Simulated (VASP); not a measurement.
# SrErAs3 (Pm-3m) in VASP: single point with PBE

Aim: the single point of SrErAs3 with PBE.

Everything below comes from runs of VASP 6.6.1. Logs are shortened: lines on timing, memory, paths and dates and some standing lists are left out, and cuts for length are marked.

## (1) The cell of the first run

The structure is cubic, space group Pm-3m (No. 221). The conventional cell has a = 5.356 Å, b = 5.356 Å, c = 5.356 Å, α = 90.00°, β = 90.00°, γ = 90.00°. Sr (site symmetry m-3m) has 12 As at 3.79 Å and 8 Er at 4.64 Å within 5.0 Å. Within 3.5 Å of Er (site symmetry m-3m) lie 6 As at 2.68 Å. Within 3.5 Å of As (site symmetry 4/mmm) lie 2 Er at 2.68 Å.

## (2) Single point, PBE

The input, INCAR:

```
PREC     = Accurate       # precision mode
ENCUT    = 600            # plane-wave cutoff, eV
EDIFF    = 1E-6           # SCF threshold, eV
ISMEAR   = 0              # smearing method
SIGMA    = 0.1            # smearing width, eV
LREAL    = F              # projectors in reciprocal space
LASPH    = T              # aspherical terms in the spheres
NELM     = 200            # most SCF steps
ALGO     = Normal         # electronic algorithm
ISIF     = 2              # what is computed and relaxed
LWAVE    = F              # write WAVECAR
LCHARG   = F              # write CHGCAR
GGA      = PE             # functional
NBANDS   = 32             # bands
GGA_COMPAT= F            
LMAXMIX  = 6              # l up to which the mixer works
```

The input, KPOINTS:

```
Automatic mesh
0
Gamma
  8 8 8
```

The input, POSCAR:

```
SrErAs3
1.0
    5.3559162960      0.0000000000      0.0000000000
    0.0000000000      5.3559162960      0.0000000000
    0.0000000000      0.0000000000      5.3559162960
Sr Er As
1 1 3
Direct
    0.0000000000      0.0000000000      0.0000000000
    0.5000000000      0.5000000000      0.5000000000
    0.0000000000      0.5000000000      0.5000000000
    0.5000000000      0.0000000000      0.5000000000
    0.5000000000      0.5000000000      0.0000000000
```

Potentials or basis: VASP PAW PBE potentials, release 64 (Sr_sv, Er, As).

On the command line:

```bash
cat potpaw_PBE.64/Sr_sv/POTCAR potpaw_PBE.64/Er/POTCAR potpaw_PBE.64/As/POTCAR > POTCAR
mpirun -np 1 vasp_std > vasp.out
```

OUTCAR:

```text
PREC = Accurate
   ENCUT = 600
   EDIFF = 1E-6
   ISMEAR = 0
   LREAL = F
   LASPH = T
   NELM = 200
   ISIF = 2
   GGA = PE

 ion  position               nearest neighbor table
   1  0.000  0.000  0.000-   3 3.79   4 3.79   5 3.79   3 3.79   4 3.79   3 3.79   5 3.79   3 3.79
                             4 3.79   5 3.79   4 3.79   5 3.79
   2  0.500  0.500  0.500-   3 2.68   4 2.68   5 2.68   5 2.68   4 2.68   3 2.68
   3  0.000  0.500  0.500-   2 2.68   2 2.68   1 3.79   1 3.79   1 3.79   1 3.79
   4  0.500  0.000  0.500-   2 2.68   2 2.68   1 3.79   1 3.79   1 3.79   1 3.79
   5  0.500  0.500  0.000-   2 2.68   2 2.68   1 3.79   1 3.79   1 3.79   1 3.79

  LATTYP: Found a simple cubic cell.
 ALAT       =     5.3559162960

  Lattice vectors:

 A1 = (   5.3559162960,   0.0000000000,   0.0000000000)
 A2 = (   0.0000000000,   5.3559162960,   0.0000000000)
 A3 = (   0.0000000000,   0.0000000000,   5.3559162960)

Analysis of symmetry for initial positions (statically):
=====================================================================
 Subroutine PRICEL returns:
 Original cell was already a primitive cell.

 Routine SETGRP: Setting up the symmetry group for a
 simple cubic supercell.

 Subroutine GETGRP returns: Found 48 space group operations
 (whereof 48 operations were pure point group operations)
 out of a pool of 48 trial point group operations.

The static configuration has the point symmetry O_h .

Analysis of symmetry for dynamics (positions and initial velocities):
=====================================================================
 Subroutine PRICEL returns:
 Original cell was already a primitive cell.

 Routine SETGRP: Setting up the symmetry group for a
 simple cubic supercell.

 Subroutine GETGRP returns: Found 48 space group operations
 (whereof 48 operations were pure point group operations)
 out of a pool of 48 trial point group operations.

The dynamic configuration has the point symmetry O_h .

 Subroutine INISYM returns: Found 48 space group operations
 (whereof 48 operations are pure point group operations),
 and found     1 'primitive' translations

----------------------------------------------------------------------------------------

                                     Primitive cell

  volume of cell :     153.6390

  direct lattice vectors                    reciprocal lattice vectors
     5.355916296  0.000000000  0.000000000     0.186709415  0.000000000  0.000000000
     0.000000000  5.355916296  0.000000000     0.000000000  0.186709415  0.000000000
     0.000000000  0.000000000  5.355916296     0.000000000  0.000000000  0.186709415

  length of vectors
     5.355916296  5.355916296  5.355916296     0.186709415  0.186709415  0.186709415

  position of ions in fractional coordinates (direct lattice)
     0.000000000  0.000000000  0.000000000
     0.500000000  0.500000000  0.500000000
     0.000000000  0.500000000  0.500000000
     0.500000000  0.000000000  0.500000000
     0.500000000  0.500000000  0.000000000

  ion indices of the primitive-cell ions
   primitive index   ion index
                 1           1
                 2           2
                 3           3
                 4           4
                 5           5

----------------------------------------------------------------------------------------

 KPOINTS: Automatic mesh

Automatic generation of k-mesh.
 Grid dimensions read from file:
 generate k-points for:    8    8    8

 Generating k-lattice:

  Cartesian coordinates                     Fractional coordinates (reciprocal lattice)
     0.023338677  0.000000000  0.000000000     0.125000000  0.000000000  0.000000000
     0.000000000  0.023338677  0.000000000     0.000000000  0.125000000  0.000000000
     0.000000000  0.000000000  0.023338677     0.000000000  0.000000000  0.125000000

  Length of vectors
     0.023338677  0.023338677  0.023338677

  Shift w.r.t. Gamma in fractional coordinates (k-lattice)
     0.000000000  0.000000000  0.000000000

 Subroutine IBZKPT returns following result:
 ===========================================

 Found     35 irreducible k-points:

 Following reciprocal coordinates:
            Coordinates               Weight
  0.000000  0.000000  0.000000      1.000000
  0.125000  0.000000  0.000000      6.000000
  0.250000  0.000000  0.000000      6.000000
  0.375000  0.000000  0.000000      6.000000
  0.500000  0.000000  0.000000      3.000000
  0.125000  0.125000  0.000000     12.000000
[... 16 lines left out ...]
  0.375000  0.375000  0.125000     24.000000
  0.500000  0.375000  0.125000     24.000000
 [... further k-points ...]
   k-points           NKPTS =     35   k-points in BZ     NKDIM =     35   number of bands    NBANDS=     32
   number of dos      NEDOS =    301   number of ions     NIONS =      5
   total plane-waves  NPLWV = 110592
   dimension x,y,z NGX =    48 NGY =   48 NGZ =   48
   dimension x,y,z NGXF=    96 NGYF=   96 NGZF=   96
   ions per type =               1   1   3
   NGX,Y,Z   is equivalent  to a cutoff of  14.90, 14.90, 14.90 a.u.
   NGXF,Y,Z  is equivalent  to a cutoff of  29.80, 29.80, 29.80 a.u.
 SYSTEM =  unknown system
   PREC   = accura    normal or accurate (medium, high low for compatibility)
   ISTART =      0    job   : 0-new  1-cont  2-samecut
   ICHARG =      2    charge: 1-file 2-atom 10-const
   ISPIN  =      1    spin polarized calculation?
   LNONCOLLINEAR =      F non collinear calculations
   LSORBIT =      F    spin-orbit coupling
   LASPH  =      T    aspherical Exc in radial PAW
   ENCUT  =  600.0 eV  44.10 Ry    6.64 a.u.  10.70 10.70 10.70*2*pi/ulx,y,z
   NELM   =    200;   NELMIN=  2; NELMDL= -5     # of ELM steps
   EDIFF  = 0.1E-05   stopping-criterion for ELM
   LREAL  =      F    real-space projection
   EDIFFG = 0.1E-04   stopping-criterion for IOM
   NSW    =      0    number of steps for IOM
   IBRION =     -1    ionic relax: 0-MD 1-quasi-New 2-CG
   NFREE  =      0    steps in history (QN), initial steepest desc. (CG)
   ISIF   =      2    stress and relaxation
   ISYM   =      2    0-nonsym 1-usesym 2-fastsym
   POTIM  = 0.5000    time-step for ionic-motion
   TEBEG  =    0.0;   TEEND  =   0.0 temperature during run
   PSTRESS=    0.0 pullay stress
   NELECT =      47.0000    total number of electrons
   NUPDOWN=      -1.0000    fix difference up-down
   EMIN   =  10.00;   EMAX   =-10.00  energy-range for DOS
   EFERMI =   0.00;   METHOD = LEGACY
   ISMEAR =     0;   SIGMA  =   0.10  broadening in eV -4-tet -1-fermi 0-gaus
   EFERMI_NEDOS =   21; number of points for ismear=-14 and -15
   IALGO  =     38    algorithm
   IMIX   =      4    mixing-type and parameters
     AMIX     =   0.40;   BMIX     =  1.00
     AMIX_MAG =   1.60;   BMIX_MAG =  1.00
  volume/ion in A,a.u.               =      30.73       207.36
  Fermi-wavevector in a.u.,A,eV,Ry     =   1.103080  2.084519 16.555371  1.216785
  Thomas-Fermi vector in A             =   2.239533
   LORBIT       =      0    0 simple, 1 ext, 2 COOP (PROOUT), +10 PAW based schemes
   GGA     = PE    functional components
   LHFCALC =     F    Hartree Fock is set to
   AEXX    =    0.0000 exact exchange contribution
   IVDW    =     0    specifies the selected vdW correction
   LEPSILON=     F    determine dielectric tensor
   LRPA    =     F    only Hartree local field effects (RPA)
 non-spin polarized calculation
 Gauss-broadening in eV      SIGMA  =   0.10
  energy-cutoff  :      600.00
  volume of cell :      153.64
 maximum number of plane-waves:      5160
 NGX is ok and might be reduce to    48

 number of electron      47.0000006 magnetization

 Free energy of the ion-electron system (eV)
  ---------------------------------------------------
  ext. energy  EPLUGINS =         0.00000000
  ---------------------------------------------------
  free energy    TOTEN  =       -21.97089101 eV

  energy without entropy =      -21.89337228  energy(sigma->0) =      -21.93213165

 E-fermi :   2.1835     XC(G=0):  -8.8946

 val. band max:        2.1786664027   @ k =   0.3750   0.1250   0.1250
 cond. band min:       2.1841896445   @ k =   0.3750   0.0000   0.0000
 fundamental gap:      0.0055232418
 Fermi energy:         2.1835375419

 k-point     1 :       0.0000    0.0000    0.0000
  band No.  band energies     occupation
      1     -45.2633      2.00000
      2     -34.0957      2.00000
      3     -19.6494      2.00000
      4     -19.6494      2.00000
      5     -19.6494      2.00000
      6     -16.0180      2.00000
[... 24 lines left out ...]
     31       4.2926      0.00000
     32       4.6140      0.00000

 k-point     2 :       0.1250    0.0000    0.0000
  band No.  band energies     occupation
      1     -45.2633      2.00000
      2     -34.0957      2.00000
      3     -19.6529      2.00000
      4     -19.6492      2.00000
      5     -19.6492      2.00000
      6     -16.0196      2.00000
[... 24 lines left out ...]
     31       4.7728      0.00000
     32       4.7728      0.00000

 k-point     3 :       0.2500    0.0000    0.0000
  band No.  band energies     occupation
      1     -45.2634      2.00000
      2     -34.0956      2.00000
      3     -19.6613      2.00000
      4     -19.6487      2.00000
      5     -19.6487      2.00000
      6     -16.0237      2.00000
[... 24 lines left out ...]
     31       5.6442      0.00000
     32       5.6445      0.00000

 k-point     4 :       0.3750    0.0000    0.0000
  band No.  band energies     occupation
      1     -45.2635      2.00000
      2     -34.0956      2.00000
      3     -19.6696      2.00000
      4     -19.6483      2.00000
      5     -19.6483      2.00000
      6     -16.0277      2.00000
[... 654 lines left out ...]
     31       6.4020      0.00000
     32       6.4176      0.00000

 k-point    23 :       0.3750    0.3750    0.1250
  band No.  band energies     occupation
      1     -45.2636      2.00000
      2     -34.0954      2.00000
      3     -19.6684      2.00000
      4     -19.6683      2.00000
      5     -19.6506      2.00000
      6     -16.0255      2.00000
[... 24 lines left out ...]
     31       6.3160      0.00000
     32       6.7179      0.00000

 k-point    24 :       0.5000    0.3750    0.1250
  band No.  band energies     occupation
      1     -45.2636      2.00000
      2     -34.0954      2.00000
      3     -19.6718      2.00000
      4     -19.6682      2.00000
      5     -19.6505      2.00000
      6     -16.0267      2.00000
[... 24 lines left out ...]
     31       6.6561      0.00000
     32       6.9032      0.00000

 [... further k-points ...]
[... 5 lines left out ...]
  --------------------------------------------------------------------------------------
  -------------------------------------------------------------------------------------
  Total       -1.8999201     -1.8999201     -1.8999201      0.0000000      0.0000000     -0.0000000
  in kB      -19.8127412    -19.8127412    -19.8127412      0.0000000      0.0000000     -0.0000000
  external PRESSURE =     -19.8127412 kB  Pullay stress =       0.0000000 kB

 VOLUME and BASIS-vectors are now :
 -----------------------------------------------------------------------------
  energy-cutoff  :      600.00
  volume of cell :      153.64
      direct lattice vectors                 reciprocal lattice vectors
     5.355916296  0.000000000  0.000000000     0.186709415  0.000000000  0.000000000
     0.000000000  5.355916296  0.000000000     0.000000000  0.186709415  0.000000000
     0.000000000  0.000000000  5.355916296     0.000000000  0.000000000  0.186709415

 POSITION                                       TOTAL-FORCE (eV/Angst)
 -----------------------------------------------------------------------------------
      0.00000      0.00000      0.00000         0.000000      0.000000      0.000000
      2.67796      2.67796      2.67796         0.000000      0.000000      0.000000
      0.00000      2.67796      2.67796         0.000000      0.000000      0.000000
      2.67796      0.00000      2.67796         0.000000      0.000000      0.000000
      2.67796      2.67796      0.00000         0.000000      0.000000      0.000000
 -----------------------------------------------------------------------------------
    total drift:                                0.000000     -0.000000     -0.000000

  FREE ENERGIE OF THE ION-ELECTRON SYSTEM (eV)
  ---------------------------------------------------
  free  energy   TOTEN  =       -21.9708910148 eV

  energy  without entropy=      -21.8933722844  energy(sigma->0) =      -21.93213165
```

It took 13 min on 1 thread of Intel Xeon 8481C, shared host; peak memory 0.5 GiB.

Results:

```yaml
Free_energy: -21.9709 eV
Pressure: -2.0 GPa
Band_gap_on_the_k_mesh: zero (an odd number of electrons rules out a gap without spin polarisation)
```

Caveat: spin-orbit coupling is left out, which moves the levels of the heavy elements; an odd number of electrons without spin polarisation forces a metal; a magnetic or distorted state may lie lower; semilocal functionals describe open f shells poorly, which spoils levels, moments and volumes. Spin polarisation is off, so any magnetic state and its effect on volume and gap are missing.
